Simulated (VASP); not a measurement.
Si2Ge3: single point with PBE

Si2Ge3:

```
CELL_PARAMETERS angstrom
3.78036 0.00000 0.00000
0.00000 3.78036 0.00000
0.00000 0.00000 6.62109
ATOMIC_POSITIONS crystal
Si 0.50000 0.00000 0.27603
Si 0.00000 0.50000 0.72397
Ge 0.00000 0.00000 0.00000
Ge 0.50000 0.00000 0.66303
Ge 0.00000 0.50000 0.33697
```

The cell was generated, and may not be a known phase.

| Item | Value |
| --- | --- |
| Program | VASP 6.6.1 |
| Task | single point |
| Functional | PBE |
| Potentials or basis | VASP PAW PBE potentials, release 64 (Si, Ge_d) |
| Cutoff | 500 eV |
| k mesh | 5 × 5 × 3 |
| Occupations | gaussian, width 0.2 eV |
| Spin | no spin polarisation |
| Dipole correction | no |
| Further INCAR settings | ALGO = Normal; EDIFF = 1e-06; NBANDS = 33 |

The pressure is 0.3 GPa. The largest force is 0.014 eV/Å and the band gap on the k mesh is zero (bands 25 and 26 overlap by 3.25 eV).

Forces in eV/Å, atoms in the order of the input:
```
Si   0.000  0.000 -0.005
Si   0.000  0.000  0.005
Ge   0.000  0.000  0.000
Ge   0.000  0.000  0.014
Ge   0.000  0.000 -0.014
```

Stress tensor (GPa, compression positive):
```
0.31 0.00 0.00
0.00 0.31 0.00
0.00 0.00 0.23
```

Levels at points of the mesh, in eV from the Fermi level:
```tsv
k point	band 21	band 22	band 23	band 24	band 25	band 26	band 27	band 28	band 29	band 30
(0.00, 0.00, 0.00)	-3.01	-1.06	-0.73	-0.73	-0.56	-0.47	1.32	1.57	1.57	2.41
```

It took 47 s on 1 thread of Intel(R) Xeon(R) Processor (Emerald Rapids), with other jobs on the host, peak memory 0.19 GiB.
